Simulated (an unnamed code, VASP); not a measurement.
# Ga in VASP and in the unnamed code

```
CELL_PARAMETERS angstrom
2.91732 0.00000 0.00000
0.00000 3.44566 0.00000
-1.41059 0.00000 4.18975
ATOMIC_POSITIONS crystal
Ga 0.86540 0.25000 0.22983
Ga 0.13460 0.75000 0.77017
```

Alike in both runs: task single point; functional LDA; k mesh 16 × 12 × 10; occupations gaussian, width 0.1 eV; no spin polarisation.

|  | VASP | unnamed code |
| --- | --- | --- |
| version | VASP 6.6.1 | unnamed code |
| potentials or method | VASP PAW LDA potentials, release 64 (Ga_d) | scalar-relativistic, plane waves, PAW |
| plane-wave cutoff (eV) | 520 | 420 |
| valence electrons in the cell | 26 | 26 |

```tsv
	VASP	unnamed code	unnamed code less VASP
gap on the k mesh at the Fermi level (eV)	none	none	-
pressure (GPa)	-7.8	-7.9	-0.04
traceless stress, the component that is largest in VASP (GPa)	-0.47	-0.46	+0.004
rms of the force components (eV/Å)	0.011	0.012	+0.0005
```

LDA's correlation is that of Perdew and Zunger in VASP and of Perdew and Wang (1992) in the unnamed code. Atom by atom the forces differ by 0.000 eV/Å (rms over components). A gap of «none» marks a metal or a gap that the smearing closes.

Run times:

- unnamed code: 47 s of wall time on 1 thread (processor not recorded), started by `dft run input.yaml --threads 1 --pin off --max-ram 1331MiB --backend cpu --events-out ev --progress --plain --runs-dir out`.

Each time is that of a single run on a host shared with other jobs, which can slow it. A time includes anything else that the run computed. The unnamed code was a development build.
